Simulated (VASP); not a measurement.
Wanted: the native input for a VASP 6.6.1 run.

```yaml
Task: single point
Functional: RPBE
Potentials_or_basis: VASP PAW PBE potentials, release 64 (Ni)
Cutoff: 520 eV
k_mesh: 22 × 22 × 22
Occupations: fermi-dirac, width 0.1 eV
Spin: no spin polarisation
Dipole_correction: no
Further_INCAR_settings: ALGO = Normal; EDIFF = 1e-06; NBANDS = 11
```

The structure of Ni lies in POSCAR:

```
Ni
1.0
    2.2537850969      0.0000000000      0.0000000000
    0.0000000000      2.2537850969      0.0000000000
    0.0000000000      0.0000000000      2.2537850969
Ni
1
Direct
    0.0000000000      0.0000000000      0.0000000000
```

This isn't the form of Ni at room conditions, which is fcc.

The input as run:

INCAR

```
PREC = Accurate
ENCUT = 520
EDIFF = 1E-6
ISMEAR = -1
SIGMA = 0.1
LREAL = F
LASPH = T
NELM = 80
ALGO = Normal
ISIF = 2
LWAVE = F
LCHARG = F
GGA = RP
NBANDS = 11
```

KPOINTS

```
regular mesh
0
Gamma
  22 22 22
```

Potentials or basis: VASP PAW PBE potentials, release 64 (Ni).

Run with:

```sh
$ cat potpaw_PBE.64/Ni/POTCAR > POTCAR
$ mpirun -np 1 vasp_std > vasp.out
```

Results of the run:

* Pressure: 22.3 GPa
* Band gap on the k mesh: zero (bands 5 and 6 overlap by 1.44 eV)

Caveat: the cell stands under pressure; the PAW data sets were made with another functional, which shifts forces and pressure a little; the run has no spin polarisation.

Wall time 33 s on 1 thread of Intel Xeon 8259CL (shared host), peak memory 0.16 GiB.
